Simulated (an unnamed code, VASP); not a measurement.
**InSe: VASP beside the unnamed code**

```
In Se
1.0
     5.86790   -2.05500    0.00000
     5.86790    2.05500    0.00000
    -1.59941    0.00000    4.32365
In Se
2 2
Direct
  0.88400 0.88400 0.00500
  0.11600 0.11600 0.99500
  0.66000 0.66000 0.64200
  0.34000 0.34000 0.35800
```

Alike in both runs: task single point; functional PBE; k mesh 10 × 10 × 10; occupations gaussian, width 0.05 eV; no spin polarisation.

```csv
,VASP,unnamed code
version,VASP 6.6.1,unnamed code
potentials or method,"VASP PAW PBE potentials, release 64 (In_d, Se)","scalar-relativistic, plane waves, PAW"
plane-wave cutoff (eV),520,420
valence electrons in the cell,38,58
```

|  | VASP | unnamed code | unnamed code less VASP |
| --- | --- | --- | --- |
| gap on the k mesh at the Fermi level (eV) | 0.93 | 0.94 | +0.003 |
| pressure (GPa) | 3.0 | 2.9 | -0.04 |
| traceless stress, the component that is largest in VASP (GPa) | 2.41 | 2.40 | -0.004 |
| rms of the force components (eV/Å) | 0.386 | 0.385 | -0.0007 |

Atom by atom the forces differ by 0.007 eV/Å (rms over components). With one functional, cell and mesh, what is left measures potentials, basis and numerics. VASP's potentials hold 38 valence electrons a cell and the unnamed code's 58, so a difference there can come from the potentials and not from the codes.

Time and hardware:

|  | VASP | unnamed code |
| --- | --- | --- |
| wall time | not given | 104 s |
| run on | 1 core | 1 thread |
| processor | AMD EPYC 7R43 (Zen 3) | Intel Xeon 6975P-C (Granite Rapids) |
| launch command | `mpirun -np 1 vasp_std > vasp.out` | `dft run input.yaml --threads 1 --pin off --max-ram 3072MiB --backend cpu --events-out ev --progress --plain --runs-dir out` |

Each run was timed once on a shared host, so it is rough. A run may also have computed things that aren't shown. The unnamed code was a development build.
